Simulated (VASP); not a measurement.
# Al15CdN16 (a cell with a defect) in VASP: notebook

The runs below take Al15CdN16 (a cell with a defect) through single point, with LDA, PBE.

All numbers are computed with VASP 6.6.1; they aren't measurements. Logs are shortened: lines on timing, memory, paths and dates and some standing lists are left out, and cuts for length are marked.

**1. The cell of the first run**

The cell holds a defect, 32 atoms: a = 6.260 Å, b = 6.260 Å, c = 10.035 Å, α = 90.00°, β = 90.00°, γ = 120.00°.

**2. Single point, LDA, collinear spin**

File INCAR:

```
SYSTEM = Al15CdN16
PREC = Accurate
ENCUT = 520
EDIFF = 1E-6
ISMEAR = -1
SIGMA = 0.01
LREAL = Auto
LASPH = .True.
NELM = 200
ALGO = Normal
ISIF = 2
LWAVE = .False.
LCHARG = .True.
ISPIN = 2
MAGMOM = 0 0 0 0 0 0 0 0 0 0 0 0 0 0 0 0.13 0.39 0.05 0.06 0.34 0.24 0.04 0.04 0 0.21 0.03 0.06 0 0.01 0.01 0.01 0
LORBIT = 11
NUPDOWN = 2.0
GGA = CA
LELF = .True.
LVHAR = .True.
NBANDS = 94
NELECT = 136.0
GGA_COMPAT = .False.
```

File KPOINTS:

```
Automatic mesh
0
Gamma
  1 1 1
  0.25 0.25 0.25
```

File POSCAR:

```
Al15CdN16
1.0
    6.2595139128      0.0000000578      0.0000000000
   -3.1297570064      5.4208980350      0.0000000000
    0.0000000000      0.0000000000     10.0348065929
Al Cd N
15 1 16
Direct
    0.3361418938      0.1652732235      0.2410816316
    0.3373853048      0.1635787700      0.7530040236
    0.1663136789      0.3351221650      0.9990673720
    0.3388654893      0.6728572547      0.2424585295
    0.1625636253      0.8321387449      0.5017307024
    0.3384573514      0.6759478838      0.7536939688
    0.1636116635      0.8323610041      0.9983449736
    0.8277314529      0.1622847870      0.2429807821
    0.6703297959      0.3395322107      0.5017463527
    0.8253741629      0.1631162172      0.7535319099
    0.6674840437      0.3374322122      0.9985876219
    0.8344410464      0.6669433620      0.2477532172
    0.6689607231      0.8331337621      0.5016593614
    0.8338334435      0.6675422522      0.7504775517
    0.6684487184      0.8328123005      0.9984432386
    0.1599586225      0.3417761167      0.4951457467
    0.3499200754      0.1530667186      0.4307207326
    0.1677677819      0.3327593968      0.1910353270
    0.3315114633      0.1682953598      0.9412372869
    0.1678481379      0.3338208524      0.7118797585
    0.3571668243      0.7112379230      0.4305815019
    0.1664665733      0.8316416659      0.1861814409
    0.3332882807      0.6704754605      0.9413870864
    0.1681573573      0.8331473554      0.6895663334
    0.7901025883      0.1441044547      0.4307022716
    0.6700076433      0.3352152487      0.1863303061
    0.8307928157      0.1687703398      0.9417387302
    0.6683760740      0.3334172833      0.6897048416
    0.8333304338      0.6689218339      0.4388899365
    0.6706855301      0.8303704950      0.1854890157
    0.8322927076      0.6685125371      0.9377248578
    0.6682471287      0.8330731957      0.6904421518
```

Potentials or basis: VASP PAW LDA potentials, release 64 (Al, Cd, N).

The run is started by

```bash
> cat potpaw_LDA.64/Al/POTCAR potpaw_LDA.64/Cd/POTCAR potpaw_LDA.64/N/POTCAR > POTCAR
> mpirun -np 1 vasp_std > vasp.out
```

OUTCAR:

```text
SYSTEM = Al15CdN16
   PREC = Accurate
   ENCUT = 520
   EDIFF = 1E-6
   ISMEAR = -1
   LREAL = Auto
   LASPH = .True.
   NELM = 200
   ISIF = 2
   ISPIN = 2
   LORBIT = 11
   NUPDOWN = 2.0
   GGA = CA
   NELECT = 136.0

 ion  position               nearest neighbor table
   1  0.336  0.165  0.241-  18 1.89  22 1.89  26 1.89  17 1.91  11 3.02   7 3.03   3 3.05   8 3.09
                             4 3.09  12 3.13  12 3.13   4 3.17   8 3.17   5 3.18   9 3.18  16 3.19
   2  0.337  0.164  0.753-  20 1.89  19 1.89  24 1.90  28 1.90  11 3.05   7 3.05   6 3.06  10 3.06
                             3 3.09   5 3.10   9 3.10  14 3.13  14 3.13  10 3.20   6 3.20  16 3.23
   3  0.166  0.335  0.999-  19 1.89  27 1.91  23 1.91  18 1.93   1 3.05   4 3.05   8 3.06   6 3.08
                            10 3.08   2 3.09   7 3.12  15 3.13  11 3.13  11 3.13  15 3.13   7 3.14
   4  0.339  0.673  0.242-  22 1.88  30 1.89  21 1.90  18 1.91  15 3.03   7 3.05   3 3.05   8 3.06
                             1 3.09  16 3.11  12 3.12  12 3.14  13 3.16   1 3.17   5 3.18   8 3.20
   5  0.163  0.832  0.502-  21 1.87  24 1.89  17 1.89  29 1.89  16 3.06  14 3.07   9 3.08  13 3.09
                             2 3.10   6 3.10  12 3.11  13 3.17   4 3.18   9 3.18   1 3.18  16 3.20
   6  0.338  0.676  0.754-  23 1.88  24 1.89  32 1.90  20 1.90  15 3.04   7 3.04  10 3.05   2 3.06
                             3 3.08  13 3.10   5 3.10  14 3.13  14 3.13  16 3.17   2 3.20  10 3.21
   7  0.164  0.832  0.998-  22 1.89  23 1.89  31 1.90  19 1.91   1 3.03   6 3.04   2 3.05   4 3.05
                            14 3.06  12 3.07  15 3.10  11 3.10   3 3.12   3 3.14  11 3.16  15 3.16
   8  0.828  0.162  0.243-  26 1.88  30 1.89  25 1.89  18 1.92  15 3.04  11 3.05   3 3.06   4 3.06
                             1 3.09  16 3.11  12 3.12  12 3.14  13 3.15   9 3.17   1 3.17   4 3.20
   9  0.670  0.340  0.502-  25 1.87  17 1.88  28 1.89  29 1.89  16 3.06  14 3.06   5 3.08  13 3.09
[... 17 lines left out ...]
  19  0.332  0.168  0.941-   2 1.89   3 1.89   7 1.91  11 1.91
  20  0.168  0.334  0.712-   2 1.89   6 1.90  10 1.90  16 2.18
  21  0.357  0.711  0.431-  13 1.85   5 1.87   4 1.90  16 2.11
  22  0.166  0.832  0.186-   4 1.88   7 1.89   1 1.89  12 1.90
[... 8 lines left out ...]
  31  0.832  0.669  0.938-  14 1.88  15 1.88  11 1.90   7 1.90
  32  0.668  0.833  0.690-  14 1.89  13 1.89   6 1.90  10 1.90

  LATTYP: Found a hexagonal cell.
 ALAT       =     6.2595139128
 C/A-ratio  =     1.6031287306

  Lattice vectors:

 A1 = (   6.2595139128,   0.0000000578,   0.0000000000)
 A2 = (  -3.1297570064,   5.4208980350,   0.0000000000)
 A3 = (   0.0000000000,   0.0000000000,  10.0348065929)

Analysis of symmetry for initial positions (statically):
=====================================================================
 Subroutine PRICEL returns:
 Original cell was already a primitive cell.

 Routine SETGRP: Setting up the symmetry group for a
 hexagonal supercell.

 Subroutine GETGRP returns: Found  1 space group operations
 (whereof  1 operations were pure point group operations)
 out of a pool of 24 trial point group operations.

The static configuration has the point symmetry C_1 .

Analysis of symmetry for dynamics (positions and initial velocities):
=====================================================================
 Subroutine PRICEL returns:
 Original cell was already a primitive cell.

 Routine SETGRP: Setting up the symmetry group for a
 hexagonal supercell.

 Subroutine GETGRP returns: Found  1 space group operations
 (whereof  1 operations were pure point group operations)
 out of a pool of 24 trial point group operations.

The dynamic configuration has the point symmetry C_1 .

Analysis of structural, dynamic, and magnetic symmetry:
=====================================================================
 Subroutine PRICEL returns:
 Original cell was already a primitive cell.

 Routine SETGRP: Setting up the symmetry group for a
 hexagonal supercell.

 Subroutine GETGRP returns: Found  1 space group operations
 (whereof  1 operations were pure point group operations)
 out of a pool of 24 trial point group operations.

The overall configuration has the point symmetry C_1 .

 Subroutine INISYM returns: Found  1 space group operations
 (whereof  1 operations are pure point group operations),
 and found     1 'primitive' translations

----------------------------------------------------------------------------------------

                                     Primitive cell

  volume of cell :     340.5029

  direct lattice vectors                    reciprocal lattice vectors
     6.259513913  0.000000058  0.000000000     0.159756813  0.092235641  0.000000000
    -3.129757006  5.420898035  0.000000000    -0.000000002  0.184471279  0.000000000
     0.000000000  0.000000000 10.034806593     0.000000000  0.000000000  0.099653141

[... 107 lines left out ...]
   number of dos      NEDOS =    301   number of ions     NIONS =     32
   total plane-waves  NPLWV = 184320
   dimension x,y,z NGX =    48 NGY =   48 NGZ =   80
   dimension x,y,z NGXF=    96 NGYF=   96 NGZF=  160
   ions per type =              15   1  16
   NGX,Y,Z   is equivalent  to a cutoff of  12.75, 12.75, 13.25 a.u.
   NGXF,Y,Z  is equivalent  to a cutoff of  25.50, 25.50, 26.51 a.u.
 SYSTEM =  Al15CdN16
   PREC   = accura    normal or accurate (medium, high low for compatibility)
   ISTART =      0    job   : 0-new  1-cont  2-samecut
   ICHARG =      2    charge: 1-file 2-atom 10-const
   ISPIN  =      2    spin polarized calculation?
   LNONCOLLINEAR =      F non collinear calculations
   LSORBIT =      F    spin-orbit coupling
   LASPH  =      T    aspherical Exc in radial PAW
   ENCUT  =  520.0 eV  38.22 Ry    6.18 a.u.  11.64 11.64 18.66*2*pi/ulx,y,z
   NELM   =    200;   NELMIN=  2; NELMDL= -5     # of ELM steps
   EDIFF  = 0.1E-05   stopping-criterion for ELM
   LREAL  =      T    real-space projection
   EDIFFG = 0.1E-04   stopping-criterion for IOM
   NSW    =      0    number of steps for IOM
   IBRION =     -1    ionic relax: 0-MD 1-quasi-New 2-CG
   NFREE  =      0    steps in history (QN), initial steepest desc. (CG)
   ISIF   =      2    stress and relaxation
   ISYM   =      2    0-nonsym 1-usesym 2-fastsym
   POTIM  = 0.5000    time-step for ionic-motion
   TEBEG  =    0.0;   TEEND  =   0.0 temperature during run
   PSTRESS=    0.0 pullay stress
   NELECT =     136.0000    total number of electrons
   NUPDOWN=       2.0000    fix difference up-down
   EMIN   =  10.00;   EMAX   =-10.00  energy-range for DOS
   EFERMI =   0.00;   METHOD = LEGACY
   ISMEAR =    -1;   SIGMA  =   0.01  broadening in eV -4-tet -1-fermi 0-gaus
   EFERMI_NEDOS =   21; number of points for ismear=-14 and -15
   IALGO  =     38    algorithm
   IMIX   =      4    mixing-type and parameters
     AMIX     =   0.40;   BMIX     =  1.00
     AMIX_MAG =   1.60;   BMIX_MAG =  1.00
  volume/ion in A,a.u.               =      10.64        71.81
  Fermi-wavevector in a.u.,A,eV,Ry     =   1.205630  2.278311 19.776675  1.453545
  Thomas-Fermi vector in A             =   2.341321
   LORBIT       =     11    0 simple, 1 ext, 2 COOP (PROOUT), +10 PAW based schemes
   GGA     = CA    functional components
   LHFCALC =     F    Hartree Fock is set to
   AEXX    =    0.0000 exact exchange contribution
   IVDW    =     0    specifies the selected vdW correction
   LEPSILON=     F    determine dielectric tensor
   LRPA    =     F    only Hartree local field effects (RPA)
 spin polarized calculation
  energy-cutoff  :      520.00
  volume of cell :      340.50
 maximum number of plane-waves:      9148
 NGX is ok and might be reduce to    48

 number of electron     136.0000007 magnetization       1.9999827

 Free energy of the ion-electron system (eV)
  ---------------------------------------------------
  ext. energy  EPLUGINS =         0.00000000
  ---------------------------------------------------
  free energy    TOTEN  =      -262.14265898 eV

  energy without entropy =     -262.14265898  energy(sigma->0) =     -262.14265898

 E-fermi :   5.3775     XC(G=0): -11.2676

 val. band max:        5.2564779168   @ k =  -0.2500   0.5000   0.2500
 cond. band min:       5.5861394228   @ k =  -0.2500   0.5000   0.2500
 fundamental gap:      0.3296615060
 Fermi energy:         5.5564493953

 spin component 1

 k-point     1 :       0.2500    0.2500    0.2500
  band No.  band energies     occupation
      1      -8.9702      1.00000
      2      -8.6339      1.00000
      3      -8.3230      1.00000
      4      -8.2437      1.00000
      5      -8.0255      1.00000
      6      -7.8896      1.00000
[... 487 lines left out ...]
     79      12.2480      0.00000
     80      12.4498      0.00000
 Fermi energy:         5.3775265038

 spin component 2

 k-point     1 :       0.2500    0.2500    0.2500
  band No.  band energies     occupation
      1      -8.8227      1.00000
      2      -8.4468      1.00000
      3      -8.2006      1.00000
      4      -8.1128      1.00000
      5      -7.8762      1.00000
      6      -7.7780      1.00000
[... 487 lines left out ...]
     79      12.2921      0.00000
     80      12.5137      0.00000
 [bands above 80 left out]

------------------------ aborting loop because EDIFF is reached ----------------------------------------

  FORCE on cell =-STRESS in cart. coord.  units (eV):
  Direction    XX          YY          ZZ          XY          YZ          ZX
  --------------------------------------------------------------------------------------
  -------------------------------------------------------------------------------------
  Total      -17.1530937    -17.9139782    -10.2169733     -0.7249290     -0.2544221      0.5046367
  in kB      -80.7108991    -84.2911089    -48.0741911     -3.4110275     -1.1971390      2.3744804
  external PRESSURE =     -71.0253997 kB  Pullay stress =       0.0000000 kB

 VOLUME and BASIS-vectors are now :
 -----------------------------------------------------------------------------
  energy-cutoff  :      520.00
  volume of cell :      340.50
      direct lattice vectors                 reciprocal lattice vectors
     6.259513913  0.000000058  0.000000000     0.159756813  0.092235641  0.000000000
    -3.129757006  5.420898035  0.000000000    -0.000000002  0.184471279  0.000000000
     0.000000000  0.000000000 10.034806593     0.000000000  0.000000000  0.099653141

 POSITION                                       TOTAL-FORCE (eV/Angst)
 -----------------------------------------------------------------------------------
      1.58682      0.89593      2.41921         0.126211     -0.073688      0.319479
      1.59991      0.88674      7.55625         0.073057     -0.016928     -0.077443
     -0.00781      1.81666     10.02545        -0.138489      0.036119     -0.008379
      0.01525      3.64749      2.43302        -0.010361     -0.062975      0.032658
     -1.58682      4.51094      5.03477         0.000619      0.433957     -0.182756
      0.00303      3.66424      7.56317         0.055357     -0.108031     -0.040512
[... 24 lines left out ...]
      3.11747      3.62394      9.40989         0.161764     -0.087989      0.001019
      1.57559      4.51600      6.92845        -0.148091      0.102779     -0.066423
 -----------------------------------------------------------------------------------
    total drift:                                0.002654      0.002318      0.004381

  FREE ENERGIE OF THE ION-ELECTRON SYSTEM (eV)
  ---------------------------------------------------
  free  energy   TOTEN  =      -262.1426589771 eV

  energy  without entropy=     -262.1426589769  energy(sigma->0) =     -262.14265898

 total charge

# of ion       s       p       d       tot
------------------------------------------
    1        0.380   0.440   0.000   0.820
    2        0.379   0.442   0.000   0.822
    3        0.375   0.431   0.000   0.806
    4        0.379   0.439   0.000   0.818
    5        0.380   0.451   0.000   0.832
    6        0.380   0.445   0.000   0.825
[... 24 lines left out ...]
   31        1.217   2.590   0.000   3.808
   32        1.216   2.579   0.000   3.795
--------------------------------------------------
tot         25.778  47.992   9.542  83.312

 magnetization (x)

# of ion       s       p       d       tot
------------------------------------------
    1       -0.001   0.000   0.000  -0.000
    2       -0.001  -0.000   0.000  -0.002
    3        0.001   0.001   0.000   0.001
    4       -0.001   0.000   0.000  -0.000
    5       -0.001   0.000   0.000  -0.001
    6       -0.001  -0.000   0.000  -0.002
[... 24 lines left out ...]
   31        0.000   0.005   0.000   0.005
   32       -0.000   0.002   0.000   0.002
--------------------------------------------------
tot          0.011   1.321   0.101   1.433
```

Run time: 10 min. Hardware: 1 thread of Intel Xeon (Emerald Rapids), shared host; peak memory 0.52 GiB.

Results:

```yaml
Free_energy: -262.1427 eV
Largest_force: 0.533 eV/Å
Net_moment: 2.00 μB per cell
Site_moments: Al -0.00, +0.00 (each value once); Cd +0.17; N +0.26, +0.04, +0.05, +0.28, +0.23, +0.02, +0.00, +0.22, +0.01 (each value once) μB
Valence_electrons_inside_the_program's_atomic_spheres: Al 0.82, 0.81, 0.83, 0.85 (each value once); Cd 10.48; N 3.72, 3.77, 3.79, 3.71, 3.75, 3.80, 3.81 (each value once)
```

Forces on the atoms (eV/Å):
```
Al   0.126 -0.074  0.319
Al   0.073 -0.017 -0.077
Al  -0.138  0.036 -0.008
Al  -0.010 -0.063  0.033
Al   0.001  0.434 -0.183
Al   0.055 -0.108 -0.041
Al  -0.157  0.093  0.058
Al   0.093  0.019 -0.053
Al  -0.395 -0.194 -0.154
Al   0.139  0.004  0.037
Al  -0.081  0.065  0.020
Al   0.177 -0.077  0.031
Al   0.165 -0.156  0.195
Al   0.122 -0.066 -0.012
Al  -0.079  0.094 -0.023
Cd   0.446 -0.261  0.128
N    0.035 -0.069  0.175
N   -0.212  0.146 -0.080
N    0.221 -0.082  0.027
N   -0.117  0.044 -0.133
N   -0.234 -0.136 -0.099
N   -0.157  0.037 -0.070
N    0.168 -0.129  0.018
N   -0.129  0.061  0.094
N    0.011  0.331 -0.085
N   -0.158  0.096 -0.075
N    0.193 -0.132 -0.052
N   -0.139  0.068  0.063
N    0.161 -0.101  0.012
N   -0.194  0.123  0.000
N    0.162 -0.088  0.001
N   -0.148  0.103 -0.066
```

Caveat: the k points lie up to 0.58 Å⁻¹ apart; the cell carries a net charge on a neutralising background, which shifts energy and pressure; the cell is charged against a uniform background, so pressure and absolute levels hang on convention; the total moment is fixed, so each spin has its own Fermi level and the state may be an excited one.

**3. Single point, PBE, collinear spin**

File INCAR:

```
SYSTEM = Al15CdN16
ALGO = Normal ; EDIFF = 1E-6
ENCUT = 520 ; GGA = PE
GGA_COMPAT = .False. ; ISIF = 2
ISMEAR = -1 ; ISPIN = 2
LASPH = .True. ; LCHARG = .False.
LORBIT = 11 ; LREAL = Auto
LWAVE = .False. ; MAGMOM = 0 0 0 0 0 0 0 0 0 0 0 0 0 0 0 0.12 0.47 0.05 0.02 0.1 0.4 0.02 0.03 0 0.39 0.02 0.03 0 0 0.02 0 0
NBANDS = 94 ; NELECT = 136.0
NELM = 200 ; NUPDOWN = 2.0
PREC = Accurate ; SIGMA = 0.01
```

File KPOINTS:

```
k-points
0
Gamma
  1 1 1
  0 0 0
```

POSCAR is that of step 2.

Potentials or basis: VASP PAW PBE potentials, release 64 (Al, Cd, N).

The run is started by

```bash
> cat potpaw_PBE.64/Al/POTCAR potpaw_PBE.64/Cd/POTCAR potpaw_PBE.64/N/POTCAR > POTCAR
> mpirun -np 1 vasp_gam > vasp.out
```

Wall time 3.4 min (1 thread of Intel Xeon (Emerald Rapids), shared host); peak memory 0.56 GiB.

Results (log left out):

```yaml
Free_energy: -226.0098 eV
Largest_force: 1.575 eV/Å
Net_moment: 2.00 μB per cell
Site_moments: Al -0.01, +0.00, -0.00 (each value once); Cd +0.15; N +0.41, +0.04, +0.01, +0.09, +0.35, +0.02, +0.00, +0.34, +0.03, -0.00 (each value once) μB
Valence_electrons_inside_the_program's_atomic_spheres: Al 0.78, 0.76, 0.80, 0.77, 0.82 (each value once); Cd 10.44; N 3.78, 3.85, 3.87, 3.81, 3.88, 3.86, 3.89 (each value once)
```

Forces on the atoms (eV/Å):
```
Al   0.292 -0.185 -0.757
Al  -0.597  0.375 -0.178
Al  -0.067 -0.001 -0.983
Al  -0.065  0.132 -0.956
Al  -0.546  0.085  0.187
Al   0.046 -0.829 -0.210
Al  -0.023  0.234 -0.464
Al  -0.102 -0.043 -1.007
Al  -0.365  0.436  0.209
Al   0.735  0.367 -0.156
Al  -0.133 -0.113 -0.520
Al   0.215 -0.091 -0.783
Al   0.712 -0.463  0.549
Al   0.114 -0.070 -0.305
Al  -0.212  0.154 -0.576
Cd   0.472 -0.305  1.472
N    0.348 -0.239 -0.317
N   -0.236  0.162  0.828
N    0.450 -0.221  0.724
N   -0.073  0.051  0.546
N   -0.301  0.200 -0.670
N   -0.180  0.045  0.537
N    0.187  0.100  0.676
N   -0.060  0.130  0.097
N   -0.310  0.228 -0.702
N   -0.177  0.118  0.544
N    0.015 -0.243  0.610
N   -0.162 -0.024  0.076
N    0.240 -0.138  0.604
N   -0.174  0.108  0.593
N    0.191 -0.105  0.307
N   -0.231  0.146  0.024
```

Caveat: the k points lie up to 1.16 Å⁻¹ apart, too coarse for converged energies, forces and pressures; the cell carries a net charge on a neutralising background, which shifts energy and pressure; the cell is charged against a uniform background, so pressure and absolute levels hang on convention; the total moment is fixed, so each spin has its own Fermi level and the state may be an excited one.
